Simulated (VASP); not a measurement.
# Cd3SiTe: single point with LDA

The system is Cd3SiTe.

```
Si Te Cd
1.0
     6.17264    0.00000    0.00000
     0.00000    6.17264    0.00000
     0.00000    0.00000    6.17264
Si Te Cd
1 1 3
Direct
  0.00000 0.00000 0.00000
  0.50000 0.50000 0.50000
  0.50000 0.50000 0.00000
  0.50000 0.00000 0.50000
  0.00000 0.50000 0.50000
```

```yaml
Program: VASP 6.6.1
Task: single point
Functional: LDA
Potentials_or_basis: VASP PAW LDA potentials, release 64 (Si, Te, Cd)
Cutoff: 500 eV
k_mesh: 4 × 4 × 4
Occupations: gaussian, width 0.05 eV
Spin: no spin polarisation
```

The pressure is -4.2 GPa and the band gap on the k mesh is zero (bands 23 and 24 overlap by 0.17 eV).

Levels at points of the mesh, in eV from the Fermi level:
| k point | band 20 | band 21 | band 22 | band 23 | band 24 | band 25 | band 26 | band 27 |
| --- | --- | --- | --- | --- | --- | --- | --- | --- |
| (0.00, 0.00, 0.00) | -2.87 | -2.07 | -1.57 | -1.57 | 0.09 | 0.09 | 0.09 | 3.87 |
| (0.50, 0.00, 0.00) | -2.72 | -2.38 | -1.46 | 0.04 | 0.04 | 0.90 | 1.53 | 2.59 |
| (0.50, 0.50, 0.00) | -2.59 | -1.75 | -0.08 | -0.08 | 0.26 | 0.97 | 1.90 | 1.90 |
| (0.50, 0.50, 0.50) | -3.77 | -0.76 | -0.76 | -0.76 | 1.68 | 1.68 | 1.68 | 2.70 |

It took 68 s on 1 thread of Intel(R) Xeon(R) Processor (Emerald Rapids), with other jobs on the host, peak memory 0.29 GiB.

Caveat: the cell stands under tension; semilocal functionals underestimate gaps, and a narrow one can read as zero; spin-orbit coupling is left out, which moves the levels of the heavy elements.
